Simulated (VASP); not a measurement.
Wanted: the native input for a VASP 6.6.1 run.

| Property | Result |
| --- | --- |
| Task | single point |
| Functional | PBE |
| Potentials or basis | VASP PAW PBE potentials, release 64 (Sc_sv, Al, N) |
| Cutoff | 600 eV |
| k mesh | 4 × 4 × 3 |
| Occupations | gaussian, width 0.15 eV |
| Spin | no spin polarisation |
| Dipole correction | no |
| Further INCAR settings | ALGO = Normal; EDIFF = 1e-06; NBANDS = 20 |

The structure of ScAlN2 lies in POSCAR:

```
ScAlN2
1.0
    2.1619991701     -2.1696419415      0.0969605078
    2.1619991701      2.1696419415      0.0969605078
   -0.1987154435      0.0000000000      4.3375850291
Sc Al N
1 1 2
Direct
    0.0000000000      0.0000000000      0.0000000000
    0.5000000000      0.5000000000      0.5000000000
    0.0000000000      0.0000000000      0.5000000000
    0.5000000000      0.5000000000      0.0000000000
```

These files were run (other wordings do the same):

INCAR

```
SYSTEM = ScAlN2
ALGO = Normal
EDIFF = 1E-6
ENCUT = 600
GGA = PE
GGA_COMPAT = .False.
ISIF = 2
ISMEAR = 0
LASPH = .True.
LCHARG = .False.
LREAL = .False.
LWAVE = .False.
NBANDS = 20
NELM = 120
PREC = Accurate
SIGMA = 0.15
```

KPOINTS

```
k-points
0
Gamma
  4 4 3
  0 0 0
```

Potentials or basis: VASP PAW PBE potentials, release 64 (Sc_sv, Al, N).

The run is started by

```sh
$ cat potpaw_PBE.64/Sc_sv/POTCAR potpaw_PBE.64/Al/POTCAR potpaw_PBE.64/N/POTCAR > POTCAR
$ mpirun -np 1 vasp_std > vasp.out
```

It gave:

- Pressure: 0.4 GPa
- Band gap on the k mesh: 0.67 eV, direct

Caveat: the k points lie up to 0.51 Å⁻¹ apart.

Run time: 23 s on 1 thread of Intel Xeon 8259CL (shared host), peak memory 0.16 GiB.
